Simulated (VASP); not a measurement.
# BaMo (Pm-3m) in VASP: single point with PBE

Aim: the single point of BaMo with PBE.

All numbers are computed with VASP 6.6.1; they aren't measurements. Logs are shortened: lines on timing, memory, paths and dates and some standing lists are left out, and cuts for length are marked.

### Step 1. The cell of the first run

It takes space group Pm-3m (No. 221, cubic). Conventional cell: a = 3.806 Å, b = 3.806 Å, c = 3.806 Å, α = 90.00°, β = 90.00°, γ = 90.00°. Within 4.3 Å of Ba (site symmetry m-3m) lie 8 Mo at 3.30 Å and 6 Ba at 3.81 Å. Mo (site symmetry m-3m) has 8 Ba at 3.30 Å and 6 Mo at 3.81 Å within 4.3 Å.

The cell was generated, and may not be a known phase.

### Step 2. Single point, PBE, collinear spin

File INCAR:

```
PREC = Accurate
ENCUT = 500
EDIFF = 1E-6
ISMEAR = 0
SIGMA = 0.1
LREAL = False
LASPH = True
NELM = 200
ALGO = Normal
ISIF = 2
LWAVE = False
LCHARG = True
ISPIN = 2
MAGMOM = 0 1
LORBIT = 11
LMAXMIX = 4
GGA = PE
LELF = True
LVHAR = True
NBANDS = 23
GGA_COMPAT = False
```

File KPOINTS:

```
Automatic mesh
0
Gamma
  4 4 4
```

File POSCAR:

```
BaMo
1.0
    3.8062120600      0.0000000000      0.0000000000
    0.0000000000      3.8062120600      0.0000000000
    0.0000000000      0.0000000000      3.8062120600
Ba Mo
1 1
Direct
    0.0000000000      0.0000000000      0.0000000000
    0.5000000000      0.5000000000      0.5000000000
```

Potentials or basis: VASP PAW PBE potentials, release 64 (Ba_sv, Mo_sv).

On the command line:

```
$ cat potpaw_PBE.64/Ba_sv/POTCAR potpaw_PBE.64/Mo_sv/POTCAR > POTCAR
$ mpirun -np 1 vasp_std > vasp.out
```

OUTCAR:

```text
PREC = Accurate
   ENCUT = 500
   EDIFF = 1E-6
   ISMEAR = 0
   LREAL = False
   LASPH = True
   NELM = 200
   ISIF = 2
   ISPIN = 2
   LORBIT = 11
   GGA = PE

 ion  position               nearest neighbor table
   1  0.000  0.000  0.000-   2 3.30   2 3.30   2 3.30   2 3.30   2 3.30   2 3.30   2 3.30   2 3.30

   2  0.500  0.500  0.500-   1 3.30   1 3.30   1 3.30   1 3.30   1 3.30   1 3.30   1 3.30   1 3.30

  LATTYP: Found a simple cubic cell.
 ALAT       =     3.8062120600

  Lattice vectors:

 A1 = (   3.8062120600,   0.0000000000,   0.0000000000)
 A2 = (   0.0000000000,   3.8062120600,   0.0000000000)
 A3 = (   0.0000000000,   0.0000000000,   3.8062120600)

Analysis of symmetry for initial positions (statically):
=====================================================================
 Subroutine PRICEL returns:
 Original cell was already a primitive cell.

 Routine SETGRP: Setting up the symmetry group for a
 simple cubic supercell.

 Subroutine GETGRP returns: Found 48 space group operations
 (whereof 48 operations were pure point group operations)
 out of a pool of 48 trial point group operations.

The static configuration has the point symmetry O_h .

Analysis of symmetry for dynamics (positions and initial velocities):
=====================================================================
 Subroutine PRICEL returns:
 Original cell was already a primitive cell.

 Routine SETGRP: Setting up the symmetry group for a
 simple cubic supercell.

 Subroutine GETGRP returns: Found 48 space group operations
 (whereof 48 operations were pure point group operations)
 out of a pool of 48 trial point group operations.

The dynamic configuration has the point symmetry O_h .

Analysis of structural, dynamic, and magnetic symmetry:
=====================================================================
 Subroutine PRICEL returns:
 Original cell was already a primitive cell.

 Routine SETGRP: Setting up the symmetry group for a
 simple cubic supercell.

 Subroutine GETGRP returns: Found 48 space group operations
 (whereof 48 operations were pure point group operations)
 out of a pool of 48 trial point group operations.

The overall configuration has the point symmetry O_h .

 Subroutine INISYM returns: Found 48 space group operations
 (whereof 48 operations are pure point group operations),
 and found     1 'primitive' translations

----------------------------------------------------------------------------------------

                                     Primitive cell

  volume of cell :      55.1415

  direct lattice vectors                    reciprocal lattice vectors
     3.806212060  0.000000000  0.000000000     0.262728399  0.000000000  0.000000000
     0.000000000  3.806212060  0.000000000     0.000000000  0.262728399  0.000000000
     0.000000000  0.000000000  3.806212060     0.000000000  0.000000000  0.262728399

  length of vectors
     3.806212060  3.806212060  3.806212060     0.262728399  0.262728399  0.262728399

  position of ions in fractional coordinates (direct lattice)
     0.000000000  0.000000000  0.000000000
     0.500000000  0.500000000  0.500000000

  ion indices of the primitive-cell ions
   primitive index   ion index
                 1           1
                 2           2

----------------------------------------------------------------------------------------

 KPOINTS: Automatic mesh

Automatic generation of k-mesh.
 Grid dimensions read from file:
 generate k-points for:    4    4    4

 Generating k-lattice:

  Cartesian coordinates                     Fractional coordinates (reciprocal lattice)
     0.065682100  0.000000000  0.000000000     0.250000000  0.000000000  0.000000000
     0.000000000  0.065682100  0.000000000     0.000000000  0.250000000  0.000000000
     0.000000000  0.000000000  0.065682100     0.000000000  0.000000000  0.250000000

  Length of vectors
     0.065682100  0.065682100  0.065682100

  Shift w.r.t. Gamma in fractional coordinates (k-lattice)
     0.000000000  0.000000000  0.000000000

 Subroutine IBZKPT returns following result:
 ===========================================

 Found     10 irreducible k-points:

 Following reciprocal coordinates:
            Coordinates               Weight
  0.000000  0.000000  0.000000      1.000000
  0.250000  0.000000  0.000000      6.000000
  0.500000  0.000000  0.000000      3.000000
  0.250000  0.250000  0.000000     12.000000
  0.500000  0.250000  0.000000     12.000000
  0.500000  0.500000  0.000000      3.000000
  0.250000  0.250000  0.250000      8.000000
  0.500000  0.250000  0.250000     12.000000
  0.500000  0.500000  0.250000      6.000000
  0.500000  0.500000  0.500000      1.000000
   k-points           NKPTS =     10   k-points in BZ     NKDIM =     10   number of bands    NBANDS=     23
   number of dos      NEDOS =    301   number of ions     NIONS =      2
   total plane-waves  NPLWV =  21952
   dimension x,y,z NGX =    28 NGY =   28 NGZ =   28
   dimension x,y,z NGXF=    56 NGYF=   56 NGZF=   56
   ions per type =               1   1
   NGX,Y,Z   is equivalent  to a cutoff of  12.23, 12.23, 12.23 a.u.
   NGXF,Y,Z  is equivalent  to a cutoff of  24.46, 24.46, 24.46 a.u.
 SYSTEM =  unknown system
   PREC   = accura    normal or accurate (medium, high low for compatibility)
   ISTART =      0    job   : 0-new  1-cont  2-samecut
   ICHARG =      2    charge: 1-file 2-atom 10-const
   ISPIN  =      2    spin polarized calculation?
   LNONCOLLINEAR =      F non collinear calculations
   LSORBIT =      F    spin-orbit coupling
   LASPH  =      T    aspherical Exc in radial PAW
   ENCUT  =  500.0 eV  36.75 Ry    6.06 a.u.   6.94  6.94  6.94*2*pi/ulx,y,z
   NELM   =    200;   NELMIN=  2; NELMDL= -5     # of ELM steps
   EDIFF  = 0.1E-05   stopping-criterion for ELM
   LREAL  =      F    real-space projection
   EDIFFG = 0.1E-04   stopping-criterion for IOM
   NSW    =      0    number of steps for IOM
   IBRION =     -1    ionic relax: 0-MD 1-quasi-New 2-CG
   NFREE  =      0    steps in history (QN), initial steepest desc. (CG)
   ISIF   =      2    stress and relaxation
   ISYM   =      2    0-nonsym 1-usesym 2-fastsym
   POTIM  = 0.5000    time-step for ionic-motion
   TEBEG  =    0.0;   TEEND  =   0.0 temperature during run
   PSTRESS=    0.0 pullay stress
   NELECT =      24.0000    total number of electrons
   NUPDOWN=      -1.0000    fix difference up-down
   EMIN   =  10.00;   EMAX   =-10.00  energy-range for DOS
   EFERMI =   0.00;   METHOD = LEGACY
   ISMEAR =     0;   SIGMA  =   0.10  broadening in eV -4-tet -1-fermi 0-gaus
   EFERMI_NEDOS =   21; number of points for ismear=-14 and -15
   IALGO  =     38    algorithm
   IMIX   =      4    mixing-type and parameters
     AMIX     =   0.40;   BMIX     =  1.00
     AMIX_MAG =   1.60;   BMIX_MAG =  1.00
  volume/ion in A,a.u.               =      27.57       186.06
  Fermi-wavevector in a.u.,A,eV,Ry     =   1.240659  2.344505 20.942544  1.539234
  Thomas-Fermi vector in A             =   2.375090
   LORBIT       =     11    0 simple, 1 ext, 2 COOP (PROOUT), +10 PAW based schemes
   GGA     = PE    functional components
   LHFCALC =     F    Hartree Fock is set to
   AEXX    =    0.0000 exact exchange contribution
   IVDW    =     0    specifies the selected vdW correction
   LEPSILON=     F    determine dielectric tensor
   LRPA    =     F    only Hartree local field effects (RPA)
 spin polarized calculation
 Gauss-broadening in eV      SIGMA  =   0.10
  energy-cutoff  :      500.00
  volume of cell :       55.14
 maximum number of plane-waves:      1420
 NGX is ok and might be reduce to    28

 number of electron      23.9999997 magnetization       2.6864684

 Free energy of the ion-electron system (eV)
  ---------------------------------------------------
  ext. energy  EPLUGINS =         0.00000000
  ---------------------------------------------------
  free energy    TOTEN  =        -9.46504038 eV

  energy without entropy =       -9.45431856  energy(sigma->0) =       -9.45967947

 E-fermi :   5.2931     XC(G=0): -10.4217

 val. band max:        5.2797964429   @ k =   0.5000   0.5000   0.2500
 cond. band min:       5.3181804017   @ k =   0.5000   0.5000   0.5000
 fundamental gap:      0.0383839588
 Fermi energy:         5.2930692753

 spin component 1

 k-point     1 :       0.0000    0.0000    0.0000
  band No.  band energies     occupation
      1     -55.6513      1.00000
      2     -29.8247      1.00000
      3     -29.8247      1.00000
      4     -29.8247      1.00000
      5     -21.8418      1.00000
      6      -6.7113      1.00000
[... 15 lines left out ...]
     22      12.9111      0.00000
     23      16.7341      0.00000
[... 210 lines left out ...]
  band No.  band energies     occupation
      1     -55.6472      1.00000
      2     -29.8499      1.00000
      3     -29.8499      1.00000
      4     -29.8499      1.00000
      5     -21.5386      1.00000
      6      -7.5924      1.00000
[... 15 lines left out ...]
     22      15.6119      0.00000
     23      17.6355      0.00000
 Fermi energy:         5.2930692753

 spin component 2

 k-point     1 :       0.0000    0.0000    0.0000
  band No.  band energies     occupation
      1     -54.2864      1.00000
      2     -28.3073      1.00000
      3     -28.3073      1.00000
      4     -28.3073      1.00000
      5     -21.7900      1.00000
      6      -6.6418      1.00000
[... 15 lines left out ...]
     22      13.7288      0.00000
     23      17.1059      0.00000
[... 211 lines left out ...]
      1     -54.2822      1.00000
      2     -28.3349      1.00000
      3     -28.3349      1.00000
      4     -28.3349      1.00000
      5     -21.4865      1.00000
      6      -7.5098      1.00000
[... 15 lines left out ...]
     22      15.9559      0.00000
     23      18.1216      0.00000

------------------------ aborting loop because EDIFF is reached ----------------------------------------

  FORCE on cell =-STRESS in cart. coord.  units (eV):
  Direction    XX          YY          ZZ          XY          YZ          ZX
  --------------------------------------------------------------------------------------
  -------------------------------------------------------------------------------------
  Total        1.5144582      1.5144582      1.5144582     -0.0000000      0.0000000     -0.0000000
  in kB       44.0036741     44.0036741     44.0036741     -0.0000000      0.0000000     -0.0000000
  external PRESSURE =      44.0036741 kB  Pullay stress =       0.0000000 kB

 VOLUME and BASIS-vectors are now :
 -----------------------------------------------------------------------------
  energy-cutoff  :      500.00
  volume of cell :       55.14
      direct lattice vectors                 reciprocal lattice vectors
     3.806212060  0.000000000  0.000000000     0.262728399  0.000000000  0.000000000
     0.000000000  3.806212060  0.000000000     0.000000000  0.262728399  0.000000000
     0.000000000  0.000000000  3.806212060     0.000000000  0.000000000  0.262728399

 POSITION                                       TOTAL-FORCE (eV/Angst)
 -----------------------------------------------------------------------------------
      0.00000      0.00000      0.00000         0.000000      0.000000      0.000000
      1.90311      1.90311      1.90311         0.000000      0.000000      0.000000
 -----------------------------------------------------------------------------------
    total drift:                                0.000000      0.000000      0.000000

  FREE ENERGIE OF THE ION-ELECTRON SYSTEM (eV)
  ---------------------------------------------------
  free  energy   TOTEN  =        -9.4650403784 eV

  energy  without entropy=       -9.4543185613  energy(sigma->0) =       -9.45967947

 total charge

# of ion       s       p       d       tot
------------------------------------------
    1        2.073   5.492   0.629   8.194
    2        2.324   6.010   3.941  12.275
--------------------------------------------------
tot          4.397  11.502   4.570  20.469

 magnetization (x)

# of ion       s       p       d       tot
------------------------------------------
    1       -0.005   0.059   0.035   0.090
    2        0.046   0.009   2.131   2.186
--------------------------------------------------
tot          0.041   0.069   2.166   2.276
```

It took 37 s on 1 thread of Intel Xeon 8481C, shared host; peak memory 0.18 GiB.

Results:

- Free energy: -9.4650 eV
- Pressure: 4.4 GPa
- Net moment: 2.69 μB per cell
- Site moments: Ba +0.09; Mo +2.19 μB
- Valence electrons inside the program's atomic spheres: Ba 8.19; Mo 12.28

Caveat: the k points lie up to 0.41 Å⁻¹ apart; spin-orbit coupling is left out, which moves the levels of the heavy elements.
